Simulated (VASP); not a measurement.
# ScAl3 (Pm-3m) in VASP: a series of runs

The runs below take ScAl3 through single point, with PBEsol.

Program: VASP 6.6.1. These are calculated values, not measurements. Logs are shortened: lines on timing, memory, paths and dates and some standing lists are left out, and cuts for length are marked.

## Step 1: The cell of the first run

The structure is cubic, space group Pm-3m (No. 221). The conventional cell has a = 4.151 Å, b = 4.151 Å, c = 4.151 Å, α = 90.00°, β = 90.00°, γ = 90.00°. Within 3.9 Å of Sc (site symmetry m-3m) lie 12 Al at 2.94 Å. Al (site symmetry 4/mmm) has 4 Sc at 2.94 Å and 8 Al at 2.94 Å within 3.9 Å.

## Step 2: Single point, PBEsol (17.88 Å³/atom)

Contents of INCAR:

```
SYSTEM = ScAl3
PREC = Accurate ; ENCUT = 500
EDIFF = 1E-6 ; ISMEAR = 0
SIGMA = 0.1 ; LREAL = .FALSE.
LASPH = .TRUE. ; NELM = 120
ALGO = Normal ; ISIF = 2
LWAVE = .FALSE. ; LCHARG = .TRUE.
GGA = PS ; LELF = .TRUE.
LVHAR = .TRUE. ; NBANDS = 18
GGA_COMPAT = .FALSE.
```

Contents of KPOINTS:

```
regular mesh
0
G
  10 10 10
  0 0 0
```

Contents of POSCAR:

```
ScAl3
1.0
    4.1508298867      0.0000000000      0.0000000000
    0.0000000000      4.1508298867      0.0000000000
    0.0000000000      0.0000000000      4.1508298867
Sc Al
1 3
Direct
    0.0000000000      0.0000000000      0.0000000000
    0.5000000000      0.0000000000      0.5000000000
    0.0000000000      0.5000000000      0.5000000000
    0.5000000000      0.5000000000      0.0000000000
```

Potentials or basis: VASP PAW PBE potentials, release 64 (Sc_sv, Al).

On the command line:

```console
> cat potpaw_PBE.64/Sc_sv/POTCAR potpaw_PBE.64/Al/POTCAR > POTCAR
> mpirun -np 1 vasp_std > vasp.out
```

OUTCAR:

```text
SYSTEM = ScAl3
   PREC = Accurate
   ENCUT = 500
   EDIFF = 1E-6
   ISMEAR = 0
   LREAL = .FALSE.
   LASPH = .TRUE.
   NELM = 120
   ISIF = 2
   GGA = PS

 ion  position               nearest neighbor table
   1  0.000  0.000  0.000-   2 2.94   3 2.94   4 2.94   2 2.94   3 2.94   3 2.94   4 2.94   3 2.94
                             2 2.94   4 2.94   2 2.94   4 2.94
   2  0.500  0.000  0.500-   1 2.94   3 2.94   4 2.94   1 2.94   4 2.94   3 2.94   4 2.94   4 2.94
                             1 2.94   3 2.94   1 2.94   3 2.94
   3  0.000  0.500  0.500-   1 2.94   2 2.94   4 2.94   1 2.94   4 2.94   1 2.94   2 2.94   1 2.94
                             2 2.94   4 2.94   4 2.94   2 2.94
   4  0.500  0.500  0.000-   1 2.94   2 2.94   3 2.94   2 2.94   3 2.94   1 2.94   2 2.94   2 2.94
                             1 2.94   3 2.94   3 2.94   1 2.94

  LATTYP: Found a simple cubic cell.
 ALAT       =     4.1508298867

  Lattice vectors:

 A1 = (   4.1508298867,   0.0000000000,   0.0000000000)
 A2 = (   0.0000000000,   4.1508298867,   0.0000000000)
 A3 = (   0.0000000000,   0.0000000000,   4.1508298867)

Analysis of symmetry for initial positions (statically):
=====================================================================
 Subroutine PRICEL returns:
 Original cell was already a primitive cell.

 Routine SETGRP: Setting up the symmetry group for a
 simple cubic supercell.

 Subroutine GETGRP returns: Found 48 space group operations
 (whereof 48 operations were pure point group operations)
 out of a pool of 48 trial point group operations.

The static configuration has the point symmetry O_h .

Analysis of symmetry for dynamics (positions and initial velocities):
=====================================================================
 Subroutine PRICEL returns:
 Original cell was already a primitive cell.

 Routine SETGRP: Setting up the symmetry group for a
 simple cubic supercell.

 Subroutine GETGRP returns: Found 48 space group operations
 (whereof 48 operations were pure point group operations)
 out of a pool of 48 trial point group operations.

The dynamic configuration has the point symmetry O_h .

 Subroutine INISYM returns: Found 48 space group operations
 (whereof 48 operations are pure point group operations),
 and found     1 'primitive' translations

----------------------------------------------------------------------------------------

                                     Primitive cell

  volume of cell :      71.5163

  direct lattice vectors                    reciprocal lattice vectors
     4.150829887  0.000000000  0.000000000     0.240915679  0.000000000  0.000000000
     0.000000000  4.150829887  0.000000000     0.000000000  0.240915679  0.000000000
     0.000000000  0.000000000  4.150829887     0.000000000  0.000000000  0.240915679

  length of vectors
     4.150829887  4.150829887  4.150829887     0.240915679  0.240915679  0.240915679

  position of ions in fractional coordinates (direct lattice)
     0.000000000  0.000000000  0.000000000
     0.500000000  0.000000000  0.500000000
     0.000000000  0.500000000  0.500000000
     0.500000000  0.500000000  0.000000000

  ion indices of the primitive-cell ions
   primitive index   ion index
                 1           1
                 2           2
                 3           3
                 4           4

----------------------------------------------------------------------------------------

 KPOINTS: regular mesh

Automatic generation of k-mesh.
 Grid dimensions read from file:
 generate k-points for:   10   10   10

 Generating k-lattice:

  Cartesian coordinates                     Fractional coordinates (reciprocal lattice)
     0.024091568  0.000000000  0.000000000     0.100000000  0.000000000  0.000000000
     0.000000000  0.024091568  0.000000000     0.000000000  0.100000000  0.000000000
     0.000000000  0.000000000  0.024091568     0.000000000  0.000000000  0.100000000

  Length of vectors
     0.024091568  0.024091568  0.024091568

  Shift w.r.t. Gamma in fractional coordinates (k-lattice)
     0.000000000  0.000000000  0.000000000

 Subroutine IBZKPT returns following result:
 ===========================================

 Found     56 irreducible k-points:

 Following reciprocal coordinates:
            Coordinates               Weight
  0.000000  0.000000  0.000000      1.000000
  0.100000  0.000000  0.000000      6.000000
  0.200000  0.000000  0.000000      6.000000
  0.300000  0.000000  0.000000      6.000000
  0.400000  0.000000  0.000000      6.000000
  0.500000  0.000000  0.000000      3.000000
[... 16 lines left out ...]
  0.200000  0.100000  0.100000     24.000000
  0.300000  0.100000  0.100000     24.000000
 [... further k-points ...]
   k-points           NKPTS =     56   k-points in BZ     NKDIM =     56   number of bands    NBANDS=     18
   number of dos      NEDOS =    301   number of ions     NIONS =      4
   total plane-waves  NPLWV =  27000
   dimension x,y,z NGX =    30 NGY =   30 NGZ =   30
   dimension x,y,z NGXF=    60 NGYF=   60 NGZF=   60
   ions per type =               1   3
   NGX,Y,Z   is equivalent  to a cutoff of  12.02, 12.02, 12.02 a.u.
   NGXF,Y,Z  is equivalent  to a cutoff of  24.03, 24.03, 24.03 a.u.
 SYSTEM =  ScAl3
   PREC   = accura    normal or accurate (medium, high low for compatibility)
   ISTART =      0    job   : 0-new  1-cont  2-samecut
   ICHARG =      2    charge: 1-file 2-atom 10-const
   ISPIN  =      1    spin polarized calculation?
   LNONCOLLINEAR =      F non collinear calculations
   LSORBIT =      F    spin-orbit coupling
   LASPH  =      T    aspherical Exc in radial PAW
   ENCUT  =  500.0 eV  36.75 Ry    6.06 a.u.   7.57  7.57  7.57*2*pi/ulx,y,z
   NELM   =    120;   NELMIN=  2; NELMDL= -5     # of ELM steps
   EDIFF  = 0.1E-05   stopping-criterion for ELM
   LREAL  =      F    real-space projection
   EDIFFG = 0.1E-04   stopping-criterion for IOM
   NSW    =      0    number of steps for IOM
   IBRION =     -1    ionic relax: 0-MD 1-quasi-New 2-CG
   NFREE  =      0    steps in history (QN), initial steepest desc. (CG)
   ISIF   =      2    stress and relaxation
   ISYM   =      2    0-nonsym 1-usesym 2-fastsym
   POTIM  = 0.5000    time-step for ionic-motion
   TEBEG  =    0.0;   TEEND  =   0.0 temperature during run
   PSTRESS=    0.0 pullay stress
   NELECT =      20.0000    total number of electrons
   NUPDOWN=      -1.0000    fix difference up-down
   EMIN   =  10.00;   EMAX   =-10.00  energy-range for DOS
   EFERMI =   0.00;   METHOD = LEGACY
   ISMEAR =     0;   SIGMA  =   0.10  broadening in eV -4-tet -1-fermi 0-gaus
   EFERMI_NEDOS =   21; number of points for ismear=-14 and -15
   IALGO  =     38    algorithm
   IMIX   =      4    mixing-type and parameters
     AMIX     =   0.40;   BMIX     =  1.00
     AMIX_MAG =   1.60;   BMIX_MAG =  1.00
  volume/ion in A,a.u.               =      17.88       120.65
  Fermi-wavevector in a.u.,A,eV,Ry     =   1.070574  2.023091 15.594018  1.146128
  Thomas-Fermi vector in A             =   2.206288
   LORBIT       =      0    0 simple, 1 ext, 2 COOP (PROOUT), +10 PAW based schemes
   GGA     = PS    functional components
   LHFCALC =     F    Hartree Fock is set to
   AEXX    =    0.0000 exact exchange contribution
   IVDW    =     0    specifies the selected vdW correction
   LEPSILON=     F    determine dielectric tensor
   LRPA    =     F    only Hartree local field effects (RPA)
 non-spin polarized calculation
 Gauss-broadening in eV      SIGMA  =   0.10
  energy-cutoff  :      500.00
  volume of cell :       71.52
 maximum number of plane-waves:      1856
   NGX = 15   NGY = 15   NGZ = 15

 number of electron      19.9999997 magnetization

 Free energy of the ion-electron system (eV)
  ---------------------------------------------------
  ext. energy  EPLUGINS =         0.00000000
  ---------------------------------------------------
  free energy    TOTEN  =       -20.70686753 eV

  energy without entropy =      -20.69959823  energy(sigma->0) =      -20.70323288

 E-fermi :   6.8034     XC(G=0): -10.3209

 val. band max:        6.7567757071   @ k =   0.2000   0.2000   0.1000
 cond. band min:       6.8212973424   @ k =   0.3000   0.0000   0.0000
 fundamental gap:      0.0645216353
 Fermi energy:         6.8033673885

 k-point     1 :       0.0000    0.0000    0.0000
  band No.  band energies     occupation
      1     -42.1067      2.00000
      2     -20.8876      2.00000
      3     -20.8876      2.00000
      4     -20.8876      2.00000
      5      -2.9869      2.00000
      6       4.2218      2.00000
[... 10 lines left out ...]
     17      11.8888      0.00000
     18      11.8888      0.00000

 k-point     2 :       0.1000    0.0000    0.0000
  band No.  band energies     occupation
      1     -42.1066      2.00000
      2     -20.8901      2.00000
      3     -20.8874      2.00000
      4     -20.8874      2.00000
      5      -2.8978      2.00000
      6       3.4603      2.00000
[... 10 lines left out ...]
     17      11.9561      0.00000
     18      11.9562      0.00000

 k-point     3 :       0.2000    0.0000    0.0000
  band No.  band energies     occupation
      1     -42.1064      2.00000
      2     -20.8968      2.00000
      3     -20.8868      2.00000
      4     -20.8868      2.00000
      5      -2.6333      2.00000
      6       2.3313      2.00000
[... 10 lines left out ...]
     17      11.8176      0.00000
     18      11.8176      0.00000

 k-point     4 :       0.3000    0.0000    0.0000
  band No.  band energies     occupation
      1     -42.1060      2.00000
      2     -20.9050      2.00000
      3     -20.8862      2.00000
      4     -20.8862      2.00000
      5      -2.2025      2.00000
      6       1.2219      2.00000
[... 375 lines left out ...]
      4     -20.8896      2.00000
      5      -2.7212      2.00000
      6       3.4439      2.00000
[... 10 lines left out ...]
     17      12.1118      0.00000
     18      12.1871      0.00000

 k-point    23 :       0.2000    0.1000    0.1000
  band No.  band energies     occupation
      1     -42.1062      2.00000
      2     -20.8963      2.00000
      3     -20.8893      2.00000
      4     -20.8890      2.00000
      5      -2.4596      2.00000
      6       2.4580      2.00000
[... 10 lines left out ...]
     17      11.5770      0.00000
     18      11.9630      0.00000

 k-point    24 :       0.3000    0.1000    0.1000
  band No.  band energies     occupation
      1     -42.1058      2.00000
      2     -20.9044      2.00000
      3     -20.8886      2.00000
      4     -20.8883      2.00000
      5      -2.0341      2.00000
      6       1.3706      2.00000
[... 10 lines left out ...]
     17      11.4105      0.00000
     18      12.1391      0.00000

 [... further k-points ...]

------------------------ aborting loop because EDIFF is reached ----------------------------------------

  FORCE on cell =-STRESS in cart. coord.  units (eV):
  Direction    XX          YY          ZZ          XY          YZ          ZX
  --------------------------------------------------------------------------------------
  -------------------------------------------------------------------------------------
  Total       -2.0768990     -2.0768990     -2.0768990      0.0000000     -0.0000000      0.0000000
  in kB      -46.5287244    -46.5287244    -46.5287244      0.0000000     -0.0000000      0.0000000
  external PRESSURE =     -46.5287244 kB  Pullay stress =       0.0000000 kB

 VOLUME and BASIS-vectors are now :
 -----------------------------------------------------------------------------
  energy-cutoff  :      500.00
  volume of cell :       71.52
      direct lattice vectors                 reciprocal lattice vectors
     4.150829887  0.000000000  0.000000000     0.240915679  0.000000000  0.000000000
     0.000000000  4.150829887  0.000000000     0.000000000  0.240915679  0.000000000
     0.000000000  0.000000000  4.150829887     0.000000000  0.000000000  0.240915679

 POSITION                                       TOTAL-FORCE (eV/Angst)
 -----------------------------------------------------------------------------------
      0.00000      0.00000      0.00000         0.000000      0.000000      0.000000
      2.07541      0.00000      2.07541         0.000000      0.000000      0.000000
      0.00000      2.07541      2.07541         0.000000      0.000000      0.000000
      2.07541      2.07541      0.00000         0.000000      0.000000      0.000000
 -----------------------------------------------------------------------------------
    total drift:                                0.000000     -0.000000      0.000000

  FREE ENERGIE OF THE ION-ELECTRON SYSTEM (eV)
  ---------------------------------------------------
  free  energy   TOTEN  =       -20.7068675293 eV

  energy  without entropy=      -20.6995982337  energy(sigma->0) =      -20.70323288
```

Run time: 75 s. Hardware: 1 thread of Intel Xeon (Emerald Rapids), shared host; peak memory 0.21 GiB.

What came out:

```yaml
Free_energy: -20.7069 eV
Pressure: -4.7 GPa
Band_gap_on_the_k_mesh: zero (bands 10 and 11 overlap by 3.66 eV)
```

Levels at points of the mesh, in eV from the Fermi level:
```csv
k point,band 6,band 7,band 8,band 9,band 10,band 11,band 12,band 13,band 14,band 15
"(0.00, 0.00, 0.00)",-2.58,-2.58,-1.78,-1.78,-1.78,1.22,1.26,1.26,1.26,4.42
"(0.50, 0.00, 0.00)",-7.17,-1.65,-1.65,-1.40,0.62,0.94,0.94,1.34,1.57,2.04
"(0.50, 0.50, 0.00)",-5.55,-5.55,-4.26,-0.51,-0.51,1.19,1.30,1.96,2.37,3.27
"(0.50, 0.50, 0.50)",-4.72,-4.72,-4.32,-2.90,-2.90,-2.90,0.80,2.47,2.47,3.81
```

Caveat: the cell stands under tension; the PAW data sets were made with another functional, which shifts forces and pressure a little.

(Continued in part 2 of 3.)

The gap in the log of VASP goes by the Fermi energy; the results here count the filled bands.